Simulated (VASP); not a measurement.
# Si62P (a cell with a defect) in VASP: further runs, part 2 of 2

VASP 6.6.1.

**3. Single point, PBE+D3(BJ)**

File INCAR:

```
ALGO = Normal
EDIFF = 1E-6
ENCUT = 520
GGA = PE
ISIF = 2
ISMEAR = -1
IVDW = 12
LASPH = T
LCHARG = T
LELF = T
LREAL = Auto
LVHAR = T
LWAVE = F
NBANDS = 164
NELECT = 254.0
NELM = 100
PREC = Accurate
SIGMA = 0.05
```

File KPOINTS:

```
k-points
0
Gamma
  1 1 1
```

File POSCAR:

```
Si62P
1.0
   10.8600000000      0.0000000000      0.0000000000
    0.0000000000     10.8600000000      0.0000000000
    0.0000000000      0.0000000000     10.8600000000
Si P
62 1
Direct
    0.5000333333     -0.0021383978      0.0046711786
    0.6280194291      0.1228692449      0.1271103131
    0.7544039595      0.2507290055      0.0059382136
    0.8814316759      0.3774811234      0.1304493554
    0.7528980663     -0.0023472376      0.2518423573
    0.8808235727      0.1210698895      0.3769781768
   -0.0026403315      0.0016336096     -0.0040604972
    0.1216095764      0.1290483425      0.1200166667
    0.2525351750      0.2530870166     -0.0028490792
    0.3749706262      0.3757335175      0.1267085635
    0.4982545120      0.4980096685     -0.0023995396
    0.6220715470      0.6290197053      0.1202576427
    0.7490208103      0.7534603131     -0.0041470534
    0.8759032228      0.8747365562      0.1235463168
    0.2435515654     -0.0004850829      0.2433205341
    0.3742593923      0.1189272560      0.3666538674
    0.5017813996      0.2487702578      0.2488709024
    0.6305332413      0.3766109576      0.3674405157
    0.7509796501      0.5069211786      0.2442332413
    0.8765711786      0.6244999079      0.3763698895
    0.4983753223     -0.0032735727      0.4923605893
    0.5965761510      0.1532562615      0.6046224678
    0.7529880295      0.2522671271      0.4927111418
    0.8750982505      0.3736227440      0.6248244015
    0.7277263352      0.0230675875      0.7428312155
    0.8706549724      0.1277616022      0.8711255985
    0.0033696133      0.4980108656     -0.0003568140
    0.1257145488      0.6248017495      0.1259796501
    0.2531289134      0.7470611418      0.0000146409
    0.3737663904      0.8702234807      0.1293313076
    0.0072713628      0.2520264273      0.2582767035
    0.1366334254      0.3750364641      0.3876543278
    0.2505173112      0.4999908840      0.2531324125
    0.3752813076      0.6151230203      0.3865561694
    0.4990932781      0.7442858195      0.2574928177
    0.6302755985      0.8691840700      0.3772816759
    0.0031558011     -0.0012016575      0.5050280847
    0.1315875691      0.1275452118      0.6268921731
    0.2702735727      0.2449578269      0.5047817680
    0.5036914365      0.4806501842      0.5049725599
    0.6221418969      0.6182847145      0.6273500921
    0.7518155617      0.7464836096      0.5058253223
    0.8641829650      0.8863329650      0.6306247698
    0.2591465930      0.0058313996      0.7523170350
    0.3865693370      0.1314863720      0.8802546041
    0.6201517495      0.3634684162      0.8817499079
    0.7443931860      0.4909778085      0.7527160221
    0.8729658379      0.6217052486      0.8769175875
    0.0001333333      0.7502003683      0.2504746777
    0.1256505525      0.8743191529      0.3757438306
    0.0020982505      0.5007352670      0.5031268877
    0.1191032228      0.6316517495      0.6292789134
    0.2493930939      0.7488684162      0.5025856354
    0.3767246777      0.8751310313      0.6246555249
    0.0024346225      0.2511340700      0.7501674954
    0.1295209024      0.3795675875      0.8701205341
    0.2515367403      0.4997168508      0.7382541436
    0.3716860958      0.6210466851      0.8706477901
    0.4994898711      0.7483648250      0.7504395948
    0.6229826888      0.8803364641      0.8710384899
   -0.0069040516      0.7577605893      0.7526176796
    0.1291395948      0.8773110497      0.8774038674
    0.4347038674      0.3144917127      0.6235639042
```

Potentials or basis: VASP PAW PBE potentials, release 64 (Si, P).

Run with:

```sh
> cat potpaw_PBE.64/Si/POTCAR potpaw_PBE.64/P/POTCAR > POTCAR
> mpirun -np 1 vasp_gam > vasp.out
```

Wall time 11 min (1 thread of Intel Xeon Platinum 8259CL at 2.50GHz (Skylake/Cascade Lake), shared host); peak memory 1 GiB.

It converged, with:

| Property | Result |
| --- | --- |
| Free energy | -345.9382 eV |
| Largest force | 0.090 eV/Å |
| Dispersion energy per atom | -0.315 eV |

Forces in eV/Å, atoms in the order of the input:
```
Si   0.000 -0.015  0.020
Si   0.000 -0.005  0.005
Si  -0.007 -0.005  0.001
Si  -0.004 -0.002 -0.007
Si   0.006 -0.005  0.003
Si   0.009 -0.004  0.001
Si  -0.001 -0.001 -0.004
Si   0.002 -0.002  0.001
Si  -0.001 -0.004  0.004
Si  -0.005  0.001  0.005
Si  -0.005  0.001  0.004
Si   0.000 -0.001  0.002
Si   0.000  0.002 -0.004
Si   0.000 -0.001 -0.001
Si   0.001  0.000  0.008
Si   0.000  0.004 -0.005
Si   0.002 -0.002 -0.001
Si   0.009 -0.005 -0.017
Si   0.002  0.004  0.000
Si   0.002  0.002  0.000
Si  -0.002  0.003  0.001
Si   0.004  0.004 -0.011
Si   0.007  0.006 -0.006
Si   0.000 -0.005  0.001
Si  -0.005  0.007 -0.004
Si   0.000 -0.002 -0.003
Si   0.008 -0.011 -0.002
Si  -0.002  0.004  0.001
Si   0.005 -0.004 -0.005
Si  -0.003 -0.009  0.010
Si  -0.008 -0.006 -0.006
Si  -0.013  0.009 -0.017
Si  -0.003  0.003  0.003
Si  -0.005 -0.010  0.004
Si   0.000 -0.007  0.009
Si  -0.006 -0.003 -0.001
Si   0.007  0.002  0.007
Si   0.008  0.007  0.005
Si  -0.011  0.010 -0.023
Si   0.007 -0.026 -0.002
Si   0.000 -0.006  0.001
Si  -0.004  0.000 -0.002
Si  -0.003  0.000  0.007
Si   0.008  0.008 -0.002
Si   0.023  0.002  0.033
Si  -0.014 -0.012  0.014
Si  -0.003 -0.001 -0.010
Si   0.000 -0.001  0.006
Si   0.000  0.003  0.002
Si   0.004 -0.005  0.005
Si  -0.003  0.005  0.003
Si  -0.001  0.000  0.004
Si   0.001 -0.003  0.005
Si   0.004  0.003  0.003
Si   0.000  0.001  0.003
Si  -0.003  0.000  0.006
Si  -0.007 -0.001  0.009
Si  -0.002  0.003  0.001
Si  -0.002  0.000 -0.001
Si   0.001 -0.002 -0.003
Si   0.002 -0.005 -0.006
Si   0.000  0.002  0.000
P    0.001  0.072 -0.054
```

Levels at points of the mesh, in eV from the Fermi level:
| k point | band 125 | band 126 | band 127 | band 128 | band 129 | band 130 |
| --- | --- | --- | --- | --- | --- | --- |
| (0.00, 0.00, 0.00) | -0.70 | -0.28 | -0.12 | 0.12 | 0.24 | 0.34 |

Caveat: the k points lie up to 0.58 Å⁻¹ apart; the cell carries a net charge on a neutralising background, which shifts energy and pressure; the cell is charged against a uniform background, so pressure and absolute levels hang on convention.
